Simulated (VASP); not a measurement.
# BiIr (zincblende type) (F-43m) in VASP: notebook

Runs on BiIr (zincblende type). Level: PBE. Tasks: electric field gradients.

Everything below comes from runs of VASP 6.6.1. Logs are shortened: lines on timing, memory, paths and dates and some standing lists are left out, and cuts for length are marked.

### Step 1. The cell of the first run

The structure is cubic, space group F-43m (No. 216). The conventional cell has a = 6.072 Å, b = 6.072 Å, c = 6.072 Å, α = 90.00°, β = 90.00°, γ = 90.00°. Ir (site symmetry -43m) has 4 Bi at 2.63 Å within 3.5 Å. Bi (site symmetry -43m) has 4 Ir at 2.63 Å within 3.5 Å.

### Step 2. Electric field gradients, PBE (27.99 Å³/atom)

The input, INCAR:

```
PREC = Accurate
ENCUT = 520
EDIFF = 1E-8
ISMEAR = -1
SIGMA = 0.03
LREAL = False
LASPH = True
NELM = 80
ALGO = Normal
ISIF = 2
LWAVE = False
LCHARG = False
GGA = PE
LEFG = True
NBANDS = 19
```

The input, KPOINTS:

```
regular mesh
0
Gamma
  11 11 11
```

The input, POSCAR:

```
BiIr
1.0
    0.0000000000      3.0361396480      3.0361396480
    3.0361396480      0.0000000000      3.0361396480
    3.0361396480      3.0361396480      0.0000000000
Ir Bi
1 1
Direct
    0.0000000000      0.0000000000      0.0000000000
    0.2500000000      0.2500000000      0.2500000000
```

Potentials or basis: VASP PAW PBE potentials, release 64 (Ir, Bi_d).

Started as:

```sh
$ cat potpaw_PBE.64/Ir/POTCAR potpaw_PBE.64/Bi_d/POTCAR > POTCAR
$ mpirun -np 1 vasp_std > vasp.out
```

OUTCAR:

```text
PREC = Accurate
   ENCUT = 520
   EDIFF = 1E-8
   ISMEAR = -1
   LREAL = False
   LASPH = True
   NELM = 80
   ISIF = 2
   GGA = PE

 ion  position               nearest neighbor table
   1  0.000  0.000  0.000-   2 2.63   2 2.63   2 2.63   2 2.63
   2  0.250  0.250  0.250-   1 2.63   1 2.63   1 2.63   1 2.63

  LATTYP: Found a face centered cubic cell.
 ALAT       =     6.0722792960

  Lattice vectors:

 A1 = (   0.0000000000,   3.0361396480,   3.0361396480)
 A2 = (   3.0361396480,   0.0000000000,   3.0361396480)
 A3 = (   3.0361396480,   3.0361396480,   0.0000000000)

Analysis of symmetry for initial positions (statically):
=====================================================================
 Subroutine PRICEL returns:
 Original cell was already a primitive cell.

 Routine SETGRP: Setting up the symmetry group for a
 face centered cubic supercell.

 Subroutine GETGRP returns: Found 24 space group operations
 (whereof 24 operations were pure point group operations)
 out of a pool of 48 trial point group operations.

The static configuration has the point symmetry T_d .

Analysis of symmetry for dynamics (positions and initial velocities):
=====================================================================
 Subroutine PRICEL returns:
 Original cell was already a primitive cell.

 Routine SETGRP: Setting up the symmetry group for a
 face centered cubic supercell.

 Subroutine GETGRP returns: Found 24 space group operations
 (whereof 24 operations were pure point group operations)
 out of a pool of 48 trial point group operations.

The dynamic configuration has the point symmetry T_d .

 Subroutine INISYM returns: Found 24 space group operations
 (whereof 24 operations are pure point group operations),
 and found     1 'primitive' translations

----------------------------------------------------------------------------------------

                                     Primitive cell

  volume of cell :      55.9751

  direct lattice vectors                    reciprocal lattice vectors
     0.000000000  3.036139648  3.036139648    -0.164682807  0.164682807  0.164682807
     3.036139648  0.000000000  3.036139648     0.164682807 -0.164682807  0.164682807
     3.036139648  3.036139648  0.000000000     0.164682807  0.164682807 -0.164682807

  length of vectors
     4.293749867  4.293749867  4.293749867     0.285238989  0.285238989  0.285238989

  position of ions in fractional coordinates (direct lattice)
     0.000000000  0.000000000  0.000000000
     0.250000000  0.250000000  0.250000000

  ion indices of the primitive-cell ions
   primitive index   ion index
                 1           1
                 2           2

----------------------------------------------------------------------------------------

 KPOINTS: regular mesh

Automatic generation of k-mesh.
 Grid dimensions read from file:
 generate k-points for:   11   11   11

 Generating k-lattice:

  Cartesian coordinates                     Fractional coordinates (reciprocal lattice)
    -0.014971164  0.014971164  0.014971164     0.090909091  0.000000000  0.000000000
     0.014971164 -0.014971164  0.014971164     0.000000000  0.090909091  0.000000000
     0.014971164  0.014971164 -0.014971164     0.000000000  0.000000000  0.090909091

  Length of vectors
     0.025930817  0.025930817  0.025930817

  Shift w.r.t. Gamma in fractional coordinates (k-lattice)
     0.000000000  0.000000000  0.000000000

 Subroutine IBZKPT returns following result:
 ===========================================

 Found     56 irreducible k-points:

 Following reciprocal coordinates:
            Coordinates               Weight
  0.000000  0.000000  0.000000      1.000000
  0.090909  0.000000  0.000000      8.000000
  0.181818  0.000000  0.000000      8.000000
  0.272727  0.000000  0.000000      8.000000
  0.363636  0.000000  0.000000      8.000000
  0.454545  0.000000  0.000000      8.000000
[... 16 lines left out ...]
 -0.272727  0.181818  0.000000     24.000000
 -0.181818  0.181818  0.000000     12.000000
 [... further k-points ...]
   k-points           NKPTS =     56   k-points in BZ     NKDIM =     56   number of bands    NBANDS=     19
   number of dos      NEDOS =    301   number of ions     NIONS =      2
   total plane-waves  NPLWV =  32768
   dimension x,y,z NGX =    32 NGY =   32 NGZ =   32
   dimension x,y,z NGXF=    64 NGYF=   64 NGZF=   64
   ions per type =               1   1
   NGX,Y,Z   is equivalent  to a cutoff of  12.39, 12.39, 12.39 a.u.
   NGXF,Y,Z  is equivalent  to a cutoff of  24.78, 24.78, 24.78 a.u.
 SYSTEM =  unknown system
   PREC   = accura    normal or accurate (medium, high low for compatibility)
   ISTART =      0    job   : 0-new  1-cont  2-samecut
   ICHARG =      2    charge: 1-file 2-atom 10-const
   ISPIN  =      1    spin polarized calculation?
   LNONCOLLINEAR =      F non collinear calculations
   LSORBIT =      F    spin-orbit coupling
   LASPH  =      T    aspherical Exc in radial PAW
   ENCUT  =  520.0 eV  38.22 Ry    6.18 a.u.   7.98  7.98  7.98*2*pi/ulx,y,z
   NELM   =     80;   NELMIN=  2; NELMDL= -5     # of ELM steps
   EDIFF  = 0.1E-07   stopping-criterion for ELM
   LREAL  =      F    real-space projection
   EDIFFG = 0.1E-06   stopping-criterion for IOM
   NSW    =      0    number of steps for IOM
   IBRION =     -1    ionic relax: 0-MD 1-quasi-New 2-CG
   NFREE  =      0    steps in history (QN), initial steepest desc. (CG)
   ISIF   =      2    stress and relaxation
   ISYM   =      2    0-nonsym 1-usesym 2-fastsym
   POTIM  = 0.5000    time-step for ionic-motion
   TEBEG  =    0.0;   TEEND  =   0.0 temperature during run
   PSTRESS=    0.0 pullay stress
   NELECT =      24.0000    total number of electrons
   NUPDOWN=      -1.0000    fix difference up-down
   EMIN   =  10.00;   EMAX   =-10.00  energy-range for DOS
   EFERMI =   0.00;   METHOD = LEGACY
   ISMEAR =    -1;   SIGMA  =   0.03  broadening in eV -4-tet -1-fermi 0-gaus
   EFERMI_NEDOS =   21; number of points for ismear=-14 and -15
   IALGO  =     38    algorithm
   IMIX   =      4    mixing-type and parameters
     AMIX     =   0.40;   BMIX     =  1.00
     AMIX_MAG =   1.60;   BMIX_MAG =  1.00
  volume/ion in A,a.u.               =      27.99       188.87
  Fermi-wavevector in a.u.,A,eV,Ry     =   1.234469  2.332808 20.734103  1.523914
  Thomas-Fermi vector in A             =   2.369158
   LORBIT       =      0    0 simple, 1 ext, 2 COOP (PROOUT), +10 PAW based schemes
   GGA     = PE    functional components
[... 5 lines left out ...]
 non-spin polarized calculation
  energy-cutoff  :      520.00
  volume of cell :       55.98
 maximum number of plane-waves:      1521
   NGX = 15   NGY = 15   NGZ = 15

 number of electron      23.9999994 magnetization

 Free energy of the ion-electron system (eV)
  ---------------------------------------------------
  ext. energy  EPLUGINS =         0.00000000
  ---------------------------------------------------
  free energy    TOTEN  =       -11.42675316 eV

  energy without entropy =      -11.42205825  energy(sigma->0) =      -11.42440570

 E-fermi :   5.5502     XC(G=0): -10.0690

 val. band max:        5.5452350383   @ k =   0.3636   0.2727   0.0000
 cond. band min:       5.5845386848   @ k =  -0.4545   0.3636   0.1818
 fundamental gap:      0.0393036465
 Fermi energy:         5.5501542130

 k-point     1 :       0.0000    0.0000    0.0000
  band No.  band energies     occupation
      1     -17.0684      2.00000
      2     -17.0684      2.00000
      3     -17.0684      2.00000
      4     -17.0205      2.00000
      5     -17.0205      2.00000
      6      -6.5616      2.00000
[... 11 lines left out ...]
     18      12.3669      0.00000
     19      13.7974      0.00000

 k-point     2 :       0.0909    0.0000    0.0000
  band No.  band energies     occupation
      1     -17.0696      2.00000
      2     -17.0684      2.00000
      3     -17.0684      2.00000
      4     -17.0200      2.00000
      5     -17.0200      2.00000
      6      -6.4944      2.00000
[... 11 lines left out ...]
     18      12.6503      0.00000
     19      14.6231      0.00000

 k-point     3 :       0.1818    0.0000    0.0000
  band No.  band energies     occupation
      1     -17.0729      2.00000
      2     -17.0680      2.00000
      3     -17.0680      2.00000
      4     -17.0186      2.00000
      5     -17.0186      2.00000
      6      -6.3060      2.00000
[... 434 lines left out ...]
      1     -17.0786      2.00000
      2     -17.0695      2.00000
      3     -17.0673      2.00000
      4     -17.0151      2.00000
      5     -17.0151      2.00000
      6      -5.6947      2.00000
[... 11 lines left out ...]
     18      14.2936      0.00000
     19      16.2961      0.00000

 k-point    24 :      -0.1818    0.1818    0.0000
  band No.  band energies     occupation
      1     -17.0769      2.00000
      2     -17.0682      2.00000
      3     -17.0678      2.00000
      4     -17.0170      2.00000
      5     -17.0157      2.00000
      6      -5.9470      2.00000
[... 11 lines left out ...]
     18      13.5973      0.00000
     19      15.8540      0.00000

 [... further k-points ...]
[... 5 lines left out ...]
  --------------------------------------------------------------------------------------
  -------------------------------------------------------------------------------------
  Total        0.9991772      0.9991772      0.9991772      0.0000000      0.0000000     -0.0000000
  in kB       28.5994624     28.5994624     28.5994624      0.0000000      0.0000000     -0.0000000
  external PRESSURE =      28.5994624 kB  Pullay stress =       0.0000000 kB

 VOLUME and BASIS-vectors are now :
 -----------------------------------------------------------------------------
  energy-cutoff  :      520.00
  volume of cell :       55.98
      direct lattice vectors                 reciprocal lattice vectors
     0.000000000  3.036139648  3.036139648    -0.164682807  0.164682807  0.164682807
     3.036139648  0.000000000  3.036139648     0.164682807 -0.164682807  0.164682807
     3.036139648  3.036139648  0.000000000     0.164682807  0.164682807 -0.164682807

 POSITION                                       TOTAL-FORCE (eV/Angst)
 -----------------------------------------------------------------------------------
      0.00000      0.00000      0.00000         0.000000      0.000000      0.000000
      1.51807      1.51807      1.51807        -0.000000     -0.000000     -0.000000
 -----------------------------------------------------------------------------------
    total drift:                                0.000000      0.000000      0.000000

  FREE ENERGIE OF THE ION-ELECTRON SYSTEM (eV)
  ---------------------------------------------------
  free  energy   TOTEN  =       -11.4267531561 eV

  energy  without entropy=      -11.4220582491  energy(sigma->0) =      -11.42440570

 Electric field gradients (V/A^2)
---------------------------------------------------------------------
 ion       V_xx      V_yy      V_zz      V_xy      V_xz      V_yz
---------------------------------------------------------------------
   1      -0.000    -0.000    -0.000    -0.000    -0.000    -0.000
   2      -0.000    -0.000    -0.000     0.000     0.000     0.000
---------------------------------------------------------------------

 Electric field gradients after diagonalization (V/A^2)
 (convention: |V_zz| > |V_xx| > |V_yy|)
----------------------------------------------------------------------
 ion       V_xx      V_yy      V_zz     asymmetry (V_yy - V_xx)/ V_zz
----------------------------------------------------------------------
   1       0.000     0.000    -0.000       0.000
   2      -0.000    -0.000     0.000       0.000
----------------------------------------------------------------------

           NMR quadrupolar parameters

 Cq : quadrupolar parameter    Cq=e*Q*V_zz/h
 eta: asymmetry parameters     (V_yy - V_xx)/ V_zz
 Q  : nuclear electric quadrupole moment in mb (millibarn)
----------------------------------------------------------------------
 ion       Cq(MHz)       eta       Q (mb)
----------------------------------------------------------------------
   1      -0.000       0.000       1.000
   2       0.000       0.000       1.000
----------------------------------------------------------------------
```

It took 43 s on 1 thread of Intel Xeon (Emerald Rapids), shared host; peak memory 0.21 GiB.

What came out:

```yaml
Free_energy: -11.4268 eV
Pressure: 2.9 GPa
Band_gap_on_the_k_mesh: zero (bands 12 and 13 overlap by 3.05 eV)
Largest_electric_field_gradient_by_atom: under 0.05 V/Å² on every atom
```

Levels at points of the mesh, in eV from the Fermi level:
```tsv
k point	band 8	band 9	band 10	band 11	band 12	band 13	band 14	band 15	band 16	band 17
(0.00, 0.00, 0.00)	-3.49	-3.49	-1.59	-1.59	2.42	5.02	5.02	5.02	6.82	6.82
```

Caveat: spin-orbit coupling is left out, which moves the levels of the heavy elements.

[end of part 1 of 2]

The gap in the log of VASP goes by the Fermi energy; the results here count the filled bands.